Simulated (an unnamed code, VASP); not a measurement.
# C: VASP beside the unnamed code

Contents of INCAR:

```
SYSTEM = C
ALGO = Normal
EDIFF = 1E-6
EDIFFG = -0.005
ENCUT = 600
GGA = PE
IBRION = 2
ISIF = 3
ISMEAR = -1
LASPH = .TRUE.
LCHARG = .FALSE.
LREAL = .FALSE.
LWAVE = .FALSE.
NELM = 100
NSW = 60
PREC = Accurate
SIGMA = 0.05
```

File KPOINTS:

```
k-points
0
G
  12 12 16
  0 0 0
```

Contents of POSCAR:

```
C
1.0
    3.3115966154      0.0000000000      0.0000000000
   -1.6557983077      2.8679267960      0.0000000000
    0.0000000000      0.0000000000      2.0531899016
C
3
Direct
    0.0000000000      0.0000000000      0.0000000000
    0.3333333333      0.6666666667      0.5000000000
    0.6666666667      0.3333333333      0.5000000000
```

Input for the unnamed code:

```yaml
crystal:
  lattice:
    - [3.3115966154, 0.0, 0.0]
    - [-1.6557983077, 2.867926796, 0.0]
    - [0.0, 0.0, 2.0531899016]
  atoms:
    - { symbol: C, position: [0.0, 0.0, 0.0] }
    - { symbol: C, position: [0.3333333333, 0.6666666667, 0.5] }
    - { symbol: C, position: [0.6666666667, 0.3333333333, 0.5] }
kpoints:
  mp_grid: { grid: [12, 12, 16] }
scf:
  occupations: { method: fermi_dirac, width: 0.05 }
hamiltonian:
  xc: pbe
  pseudopotentials: { kind: paw }
output:
  forces: true
  stress: true
  write_density: true
  write_potential: true
  elf: true
  volumetric_format: npy
relax:
  f_tol: 0.005
  max_steps: 40
  cell: {}
```

Alike in both runs: task relaxation of cell and atoms; functional PBE; k mesh 12 × 12 × 16; occupations fermi-dirac, width 0.05 eV; no spin polarisation.

|  | VASP | unnamed code |
| --- | --- | --- |
| version | VASP 6.6.1 | unnamed code |
| potentials or method | VASP PAW PBE potentials, release 64 (C) | PAW with the unnamed code's default frozen-core files, scalar-relativistic |
| plane-wave cutoff (eV) | 600 | 420 |
| valence electrons in the cell | 12 | 12 |

VASP gave:

- relaxed volume (Å³/atom): 9.23
- relaxed cell length with the largest relative difference (Å): 4.999

**Question.** Estimate the unnamed code's values.

**Answer.** Relaxed volume (Å³/atom): 13.53; relaxed cell length with the largest relative difference (Å): 6.041.

One of these differences is far larger than is usual between the two programs; its cause wasn't traced.

Noted on VASP's run: the volume moved by over 15 %.

Run times:

|  | VASP | unnamed code |
| --- | --- | --- |
| wall time | not given | 91 s |
| run on | 1 core | 1 thread |
| processor | Intel Xeon Platinum 8259CL (Skylake/Cascade Lake) | Arm Neoverse V2 |
| launch command | `mpirun -np 1 vasp_std > vasp.out` | `dft run input.yaml --threads 1 --pin off --max-ram 3072MiB --backend cpu --events-out ev --progress --plain --runs-dir out` |

Each run was timed once on a host shared with other jobs, which can slow it. The unnamed code's time covers its whole relaxation, of 36 steps. The unnamed code was a development build.
